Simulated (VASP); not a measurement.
# MgS (F-43m) in VASP: G0W0 quasiparticle levels with PBE

Aim: the G0W0 quasiparticle levels of MgS with PBE.

Program: VASP 6.6.1. These are calculated values, not measurements. Logs are shortened: lines on timing, memory, paths and dates and some standing lists are left out, and cuts for length are marked.

## (1) The cell of the first run

It takes space group F-43m (No. 216, cubic). The conventional cell has a = 5.662 Å, b = 5.662 Å, c = 5.662 Å, α = 90.00°, β = 90.00°, γ = 90.00°. Mg (site symmetry -43m) has 4 S at 2.45 Å within 3.2 Å. S (site symmetry -43m) has 4 Mg at 2.45 Å within 3.2 Å.

## (2) G0W0 quasiparticle levels, PBE

The input, POSCAR:

```
MgS
1.0
    0.0000000000      2.8308768404      2.8308768404
    2.8308768404      0.0000000000      2.8308768404
    2.8308768404      2.8308768404      0.0000000000
Mg S
1 1
Direct
    0.0000000000      0.0000000000      0.0000000000
    0.2500000000      0.2500000000      0.2500000000
```

The input, INCAR.step1:

```
SYSTEM = MgS
PREC     = Accurate       ! precision mode
ENCUT    = 500            ! plane-wave cutoff, eV
EDIFF    = 1E-8           ! SCF threshold, eV
ISMEAR   = 0              ! smearing method
SIGMA    = 0.01           ! smearing width, eV
LREAL    = .False.        ! projectors in reciprocal space
LASPH    = .True.         ! aspherical terms in the spheres
NELM     = 100            ! most SCF steps
ALGO     = Normal         ! electronic algorithm
LWAVE    = .True.         ! write WAVECAR
LCHARG   = .False.        ! write CHGCAR
GGA      = PE             ! functional
```

The input, INCAR.step2:

```
SYSTEM = MgS
PREC     = Accurate       ! precision mode
ENCUT    = 500            ! plane-wave cutoff, eV
EDIFF    = 1E-8           ! SCF threshold, eV
ISMEAR   = 0              ! smearing method
SIGMA    = 0.01           ! smearing width, eV
LREAL    = .False.        ! projectors in reciprocal space
LASPH    = .True.         ! aspherical terms in the spheres
NELM     = 1              ! most SCF steps
ALGO     = Exact          ! electronic algorithm
LWAVE    = .True.         ! write WAVECAR
LCHARG   = .False.        ! write CHGCAR
GGA      = PE             ! functional
NBANDS   = 174            ! bands
LOPTICS  = .True.         ! frequency-dependent dielectric function
ISTART   = 1
```

The input, INCAR.step3:

```
SYSTEM = MgS
PREC     = Accurate       ! precision mode
ENCUT    = 500            ! plane-wave cutoff, eV
EDIFF    = 1E-8           ! SCF threshold, eV
ISMEAR   = 0              ! smearing method
SIGMA    = 0.01           ! smearing width, eV
LREAL    = .False.        ! projectors in reciprocal space
LASPH    = .True.         ! aspherical terms in the spheres
ALGO     = EVGW0          ! electronic algorithm
LWAVE    = .False.        ! write WAVECAR
LCHARG   = .False.        ! write CHGCAR
GGA      = PE             ! functional
NELMGW   = 1            
NBANDS   = 174            ! bands
ENCUTGW  = 140.0          ! cutoff of the response function
NOMEGA   = 96             ! frequency points
PRECFOCK = Fast         
ISTART   = 1            
NBANDSGW = 12           
OMEGAMAX = 20
```

The input, KPOINTS:

```
Automatic mesh
0
Gamma
  4 4 4
  0 0 0
```

Potentials or basis: VASP PAW PBE potentials, release 64 (Mg_GW, S_GW).

The run is started by

```console
$ cat potpaw_PBE.64/Mg_GW/POTCAR potpaw_PBE.64/S_GW/POTCAR > POTCAR
$ cp INCAR.step1 INCAR
$ mpirun -np 1 vasp_std > vasp.out
$ cp INCAR.step2 INCAR
$ mpirun -np 1 vasp_std > vasp.out
$ cp INCAR.step3 INCAR
$ mpirun -np 1 vasp_std > vasp.out
```

OUTCAR:

```text
SYSTEM = MgS
   PREC = Accurate
   ENCUT = 500
   EDIFF = 1E-8
   ISMEAR = 0
   LREAL = .False.
   LASPH = .True.
   GGA = PE
   NELMGW = 1
   ENCUTGW = 140.0
   PRECFOCK = Fast
   ISTART = 1

 ion  position               nearest neighbor table
   1  0.000  0.000  0.000-   2 2.45   2 2.45   2 2.45   2 2.45
   2  0.250  0.250  0.250-   1 2.45   1 2.45   1 2.45   1 2.45

  LATTYP: Found a face centered cubic cell.
 ALAT       =     5.6617536808

  Lattice vectors:

 A1 = (   0.0000000000,   2.8308768404,   2.8308768404)
 A2 = (   2.8308768404,   0.0000000000,   2.8308768404)
 A3 = (   2.8308768404,   2.8308768404,   0.0000000000)

Analysis of symmetry for initial positions (statically):
=====================================================================
 Subroutine PRICEL returns:
 Original cell was already a primitive cell.

 Routine SETGRP: Setting up the symmetry group for a
 face centered cubic supercell.

 Subroutine GETGRP returns: Found 24 space group operations
 (whereof 24 operations were pure point group operations)
 out of a pool of 48 trial point group operations.

The static configuration has the point symmetry T_d .

Analysis of symmetry for dynamics (positions and initial velocities):
=====================================================================
 Subroutine PRICEL returns:
 Original cell was already a primitive cell.

 Routine SETGRP: Setting up the symmetry group for a
 face centered cubic supercell.

 Subroutine GETGRP returns: Found 24 space group operations
 (whereof 24 operations were pure point group operations)
 out of a pool of 48 trial point group operations.

The dynamic configuration has the point symmetry T_d .

 Subroutine INISYM returns: Found 24 space group operations
 (whereof 24 operations are pure point group operations),
 and found     1 'primitive' translations

----------------------------------------------------------------------------------------

                                     Primitive cell

  volume of cell :      45.3725

  direct lattice vectors                    reciprocal lattice vectors
     0.000000000  2.830876840  2.830876840    -0.176623721  0.176623721  0.176623721
     2.830876840  0.000000000  2.830876840     0.176623721 -0.176623721  0.176623721
     2.830876840  2.830876840  0.000000000     0.176623721  0.176623721 -0.176623721

  length of vectors
     4.003464421  4.003464421  4.003464421     0.305921258  0.305921258  0.305921258

  position of ions in fractional coordinates (direct lattice)
     0.000000000  0.000000000  0.000000000
     0.250000000  0.250000000  0.250000000

  ion indices of the primitive-cell ions
   primitive index   ion index
                 1           1
                 2           2

----------------------------------------------------------------------------------------

 KPOINTS: Automatic mesh

Automatic generation of k-mesh.
 Grid dimensions read from file:
 generate k-points for:    4    4    4

 Generating k-lattice:

  Cartesian coordinates                     Fractional coordinates (reciprocal lattice)
    -0.044155930  0.044155930  0.044155930     0.250000000  0.000000000  0.000000000
     0.044155930 -0.044155930  0.044155930     0.000000000  0.250000000  0.000000000
     0.044155930  0.044155930 -0.044155930     0.000000000  0.000000000  0.250000000

  Length of vectors
     0.076480314  0.076480314  0.076480314

  Shift w.r.t. Gamma in fractional coordinates (k-lattice)
     0.000000000  0.000000000  0.000000000

 Subroutine IBZKPT returns following result:
 ===========================================

 Found      8 irreducible k-points:

 Following reciprocal coordinates:
            Coordinates               Weight
  0.000000  0.000000  0.000000      1.000000
  0.250000  0.000000  0.000000      8.000000
  0.500000  0.000000  0.000000      4.000000
  0.250000  0.250000  0.000000      6.000000
  0.500000  0.250000  0.000000     24.000000
 -0.250000  0.250000  0.000000     12.000000
  0.500000  0.500000  0.000000      3.000000
 -0.250000  0.500000  0.250000      6.000000
   k-points           NKPTS =      8   k-points in BZ     NKDIM =     64   number of bands    NBANDS=    174
   number of dos      NEDOS =    301   number of ions     NIONS =      2
   total plane-waves  NPLWV =  27000
   dimension x,y,z NGX =    30 NGY =   30 NGZ =   30
   dimension x,y,z NGXF=    60 NGYF=   60 NGZF=   60
   ions per type =               1   1
   NGX,Y,Z   is equivalent  to a cutoff of  12.46, 12.46, 12.46 a.u.
   NGXF,Y,Z  is equivalent  to a cutoff of  24.92, 24.92, 24.92 a.u.
 SYSTEM =  MgS
   PREC   = accura    normal or accurate (medium, high low for compatibility)
   ISTART =      1    job   : 0-new  1-cont  2-samecut
   ICHARG =      0    charge: 1-file 2-atom 10-const
   ISPIN  =      1    spin polarized calculation?
   LNONCOLLINEAR =      F non collinear calculations
   LSORBIT =      F    spin-orbit coupling
   LASPH  =      T    aspherical Exc in radial PAW
   ENCUT  =  500.0 eV  36.75 Ry    6.06 a.u.   7.30  7.30  7.30*2*pi/ulx,y,z
   NELM   =     60;   NELMIN=  2; NELMDL=  0     # of ELM steps
   EDIFF  = 0.1E-07   stopping-criterion for ELM
   LREAL  =      F    real-space projection
   EDIFFG = 0.1E-06   stopping-criterion for IOM
   NSW    =      0    number of steps for IOM
   IBRION =     -1    ionic relax: 0-MD 1-quasi-New 2-CG
   NFREE  =      0    steps in history (QN), initial steepest desc. (CG)
   ISIF   =      0    stress and relaxation
   ISYM   =      3    0-nonsym 1-usesym 2-fastsym
   POTIM  = 0.5000    time-step for ionic-motion
   TEBEG  =    0.0;   TEEND  =   0.0 temperature during run
   PSTRESS=    0.0 pullay stress
   NELECT =       8.0000    total number of electrons
   NUPDOWN=      -1.0000    fix difference up-down
   EMIN   =  10.00;   EMAX   =-10.00  energy-range for DOS
   EFERMI =   0.00;   METHOD = LEGACY
   ISMEAR =     0;   SIGMA  =   0.01  broadening in eV -4-tet -1-fermi 0-gaus
   EFERMI_NEDOS =   21; number of points for ismear=-14 and -15
   IALGO  =     38    algorithm
   IMIX   =      4    mixing-type and parameters
     AMIX     =   0.40;   BMIX     =  1.00
     AMIX_MAG =   1.60;   BMIX_MAG =  1.00
  volume/ion in A,a.u.               =      22.69       153.09
  Fermi-wavevector in a.u.,A,eV,Ry     =   0.917995  1.734760 11.465842  0.842716
  Thomas-Fermi vector in A             =   2.043027
   LORBIT       =      0    0 simple, 1 ext, 2 COOP (PROOUT), +10 PAW based schemes
   GGA     = PE    functional components
   LHFCALC =     T    Hartree Fock is set to
   PRECFOCK=fast      Normal, Fast or Accurate (Low or Medium for compatibility)
   ENCUT4O =  -1.0   cutoff for four orbital integrals eV
   NKREDX  =     1    reduce k-point grid by
   NKREDY  =     1    reduce k-point grid by
   NKREDZ  =     1    reduce k-point grid by
   AEXX    =    1.0000 exact exchange contribution
   HFSCREEN=    0.0000 screening length (either q_TF or 0.3 A-1)
   HFSCREENC=   0.0000 screening length for correlation (either q_TF or 0.3 A-1)
   ENCUTFOCK=  -1.0 apply spherical cutoff to Coloumb kernel
   IVDW    =     0    specifies the selected vdW correction
   LEPSILON=     F    determine dielectric tensor
   LRPA    =     F    only Hartree local field effects (RPA)
   LRPAFORCE           =     F    calculate RPA forces
   ENCUTGW             = 140.0    cutoff for response function in eV
   ENCUTGWSOFT         = 112.0    soft cutoff for Coulomb kernel in GW response function in eV
   ENCUTLF             =  -1.0    cutoff for local field effects
   NELMGW              =     1    number of iterations in solving QP/BSE equation
   NELMHF              =     1    number of iterations in the inner HF iteration
   NKREDLFX            =     1    NKREDLFY  =   1   NKREDLFZ  =   1
 non-spin polarized calculation
 Gauss-broadening in eV      SIGMA  =   0.01
  energy-cutoff  :      500.00
  volume of cell :       45.37
 maximum number of plane-waves:      1174
 NGX is ok and might be reduce to    30
   NGX = 15   NGY = 15   NGZ = 15
 maximum number of plane-waves:       176
 NGX is ok and might be reduce to    18

 QP shifts <psi_nk| G(iteration)W_0 |psi_nk>: iteration 1
 for sc-GW calculations column KS-energies equals QP-energies in previous step
 and V_xc(KS)=  KS-energies - (<T + V_ion + V_H > + <T+V_H+V_ion>^1  + <V_x>^1)

 k-point   1 :       0.0000    0.0000    0.0000
  band No.  KS-energies  QP-energies   sigma(KS)   V_xc(KS)     V^pw_x(r,r')   Z            occupation Imag(sigma)

      1     -10.1836     -11.0648     -14.0714     -12.8414     -20.9013       0.7164       2.0000       1.3576
      2       1.0860      -0.1112     -14.4904     -12.9220     -16.1864       0.7633       2.0000       0.0345
      3       1.0860      -0.1112     -14.4904     -12.9220     -16.1864       0.7633       2.0000       0.0345
      4       1.0860      -0.1112     -14.4904     -12.9220     -16.1864       0.7633       2.0000       0.0345
      5       4.5383       4.9906      -7.7397      -8.3030      -4.3183       0.8030       0.0000      -0.0547
      6       9.0009       9.7926      -7.7930      -8.8021      -3.8217       0.7845       0.0000      -0.0734
      7       9.0009       9.7926      -7.7930      -8.8021      -3.8217       0.7845       0.0000      -0.0734
      8       9.0009       9.7926      -7.7930      -8.8021      -3.8217       0.7845       0.0000      -0.0734
      9      11.8469      12.7035      -8.3866      -9.4988      -3.9342       0.7703       0.0000      -0.1233
     10      11.8469      12.7035      -8.3866      -9.4988      -3.9342       0.7703       0.0000      -0.1233
     11      14.8007      15.0715      -6.3210      -6.6801      -1.4227       0.7540       0.0000      -0.3119
     12      15.0086      15.1681      -6.6437      -6.8549      -1.5578       0.7549       0.0000      -0.4957

 k-point   2 :       0.2500    0.0000    0.0000
  band No.  KS-energies  QP-energies   sigma(KS)   V_xc(KS)     V^pw_x(r,r')   Z            occupation Imag(sigma)
[... 97 lines left out ...]
      1      -9.2730      -9.9833     -14.7551     -13.7018     -21.3944       0.6744       2.0000       1.0328
      2      -1.2125      -2.5354     -12.8942     -11.1066     -15.1631       0.7400       2.0000       0.0619
      3      -0.7447      -2.1120     -13.0896     -11.2622     -15.2082       0.7482       2.0000       0.0530
      4      -0.2383      -1.5451     -13.1714     -11.4385     -15.0990       0.7541       2.0000       0.0441
      5       6.6110       7.0344      -7.6726      -8.2064      -4.1219       0.7933       0.0000      -0.0622
      6       8.9779       9.9122      -8.8925     -10.1028      -4.7992       0.7719       0.0000      -0.0786
      7       9.2639       9.8580      -8.0254      -8.7821      -4.1026       0.7851       0.0000      -0.0744
      8       9.6050      10.1985      -7.3288      -8.0958      -3.0917       0.7739       0.0000      -0.0925
      9      13.6858      14.2426      -8.1386      -8.9066      -2.8358       0.7250       0.0000      -0.2997
     10      14.7634      15.7715      -9.8711     -11.2365      -4.5618       0.7383       0.0000      -0.2940
     11      14.8454      15.2500      -8.1481      -8.6953      -2.8809       0.7394       0.0000      -0.3828
     12      16.0487      16.8925      -9.2433     -10.3531      -3.7908       0.7603       0.0000      -0.4791
```

Wall time 99 s (1 thread of Intel Xeon 6975P-C (Granite Rapids), shared host); peak memory 0.46 GiB.

What came out:

* Quasiparticle gap: 5.10 eV
* Least direct quasiparticle gap: 5.10 eV
* Band gap of the starting levels on the mesh: 3.45 eV
* Least direct gap of the starting levels on the mesh: 3.45 eV

Caveat: the k points lie up to 0.48 Å⁻¹ apart; bands, screening cutoff and mesh are small and nothing is extrapolated, so the quasiparticle values aren't converged; the structure was generated, so it needn't be the stable form of MgS.
